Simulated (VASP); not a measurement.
**GeSb4Se: single point with PBE**

Crystal: GeSb4Se.

```
Ge Sb Se
1.0
     0.00000    4.25419    4.25419
     4.25419    0.00000    4.25419
     4.25419    4.25419    0.00000
Ge Sb Se
1 4 1
Cartesian
  0.0000 0.0000 0.0000
  3.2030 5.3054 5.3054
  3.2030 3.2030 3.2030
  5.3054 5.3054 3.2030
  5.3054 3.2030 5.3054
  6.3813 6.3813 6.3813
```

The cell was generated, and may not be a known phase.

```
Program             : VASP 6.6.1
Task                : single point
Functional          : PBE
Potentials or basis : VASP PAW PBE potentials, release 64 (Ge_d, Sb, Se)
Cutoff              : 520 eV
k mesh              : 4 × 4 × 4
Occupations         : gaussian, width 0.1 eV
Spin                : no spin polarisation
```

```yaml
Pressure: 4.5 GPa
Largest_force: 0.163 eV/Å
Band_gap_on_the_k_mesh: zero (bands 20 and 21 overlap by 0.61 eV)
```

Forces in eV/Å, atoms in the order of the input:
```
Ge   0.000  0.000  0.000
Sb  -0.094  0.094  0.094
Sb  -0.094 -0.094 -0.094
Sb   0.094  0.094 -0.094
Sb   0.094 -0.094  0.094
Se   0.000  0.000  0.000
```

Levels at points of the mesh, in eV from the Fermi level:
```tsv
k point	band 16	band 17	band 18	band 19	band 20	band 21	band 22	band 23	band 24	band 25
(0.00, 0.00, 0.00)	-2.71	-2.71	-2.39	-2.39	-2.39	1.37	1.37	1.37	4.08	4.08
(0.50, 0.00, 0.00)	-2.02	-2.02	-1.30	-1.30	-0.27	0.05	0.85	0.85	1.16	2.44
(0.50, 0.50, 0.00)	-1.43	-1.08	-1.08	-0.63	-0.46	-0.43	-0.02	0.08	0.08	0.84
```

It took 35 s on 1 thread of Intel(R) Xeon(R) 6975P-C (Granite Rapids), with other jobs on the host, peak memory 0.33 GiB.

Caveat: the cell stands under pressure; spin-orbit coupling is left out, which moves the levels of the heavy elements.
